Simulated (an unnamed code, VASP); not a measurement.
**Hg in VASP and in the unnamed code**

Contents of INCAR:

```
SYSTEM = Hg
PREC     = Accurate       ! precision mode
ENCUT    = 520            ! plane-wave cutoff, eV
EDIFF    = 1E-6           ! SCF threshold, eV
ISMEAR   = 0              ! smearing method
SIGMA    = 0.15           ! smearing width, eV
LREAL    = .False.        ! projectors in reciprocal space
LASPH    = .True.         ! aspherical terms in the spheres
NELM     = 80             ! most SCF steps
ALGO     = Fast           ! electronic algorithm
ISIF     = 2              ! what is computed and relaxed
LWAVE    = .False.        ! write WAVECAR
LCHARG   = .True.         ! write CHGCAR
GGA      = PE             ! functional
IVDW     = 12             ! dispersion correction
LELF     = .True.         ! ELF
LVHAR    = .True.       
NBANDS   = 19             ! bands
```

File KPOINTS:

```
regular mesh
0
Gamma
  24 24 12
  0 0 0
```

POSCAR

```
Hg
1.0
    3.4368406407      0.0000000000      0.0000000000
   -1.7184203203      2.9763913036      0.0000000000
    0.0000000000      0.0000000000      5.0190590673
Hg
2
Direct
    0.6666666667      0.3333333333      0.7500000000
    0.3333333333      0.6666666667      0.2500000000
```

Input for the unnamed code:

```yaml
crystal:
  lattice:
    - [3.4368406407, 0.0, 0.0]
    - [-1.7184203203, 2.9763913036, 0.0]
    - [0.0, 0.0, 5.0190590673]
  atoms:
    - { symbol: Hg, position: [0.6666666667, 0.3333333333, 0.75] }
    - { symbol: Hg, position: [0.3333333333, 0.6666666667, 0.25] }
basis:
  ecutwfc: 420
kpoints:
  mp_grid: { grid: [24, 24, 12] }
hamiltonian:
  xc: pbe
  dispersion: d3bj
scf:
  occupations: { method: gaussian, width: 0.15 }
output:
  forces: true
  stress: true
  eigenvalues: true
```

Alike in both runs: task single point; functional PBE; dispersion D3(BJ); k mesh 24 × 24 × 12; occupations gaussian, width 0.15 eV; no spin polarisation.

```csv
,VASP,unnamed code
version,VASP 6.6.1,unnamed code
potentials or method,"VASP PAW PBE potentials, release 64 (Hg)","scalar-relativistic, plane waves, PAW"
plane-wave cutoff (eV),520,420
valence electrons in the cell,24,40
```

```csv
,VASP,unnamed code,unnamed code less VASP
gap on the k mesh at the Fermi level (eV),none,none,-
pressure (GPa),0.2,-0.1,-0.24
"traceless stress, the component that is largest in VASP (GPa)",0.29,0.21,-0.076
```

A gap of «none» marks a metal or a gap that the smearing closes. VASP's potentials hold 24 valence electrons a cell and the unnamed code's 40, so a difference there can come from the potentials and not from the codes.

Neither program's run includes spin-orbit coupling.

How long it took:

- unnamed code: 20 s of wall time on 1 thread of an Arm Neoverse V1, started by `dft run input.yaml --threads 1 --pin off --max-ram 2560MiB --backend cpu --events-out ev --progress --plain --runs-dir out`.

Each time is that of a single run on a shared host, so it is rough. A time includes anything else that the run computed. The unnamed code was a development build.
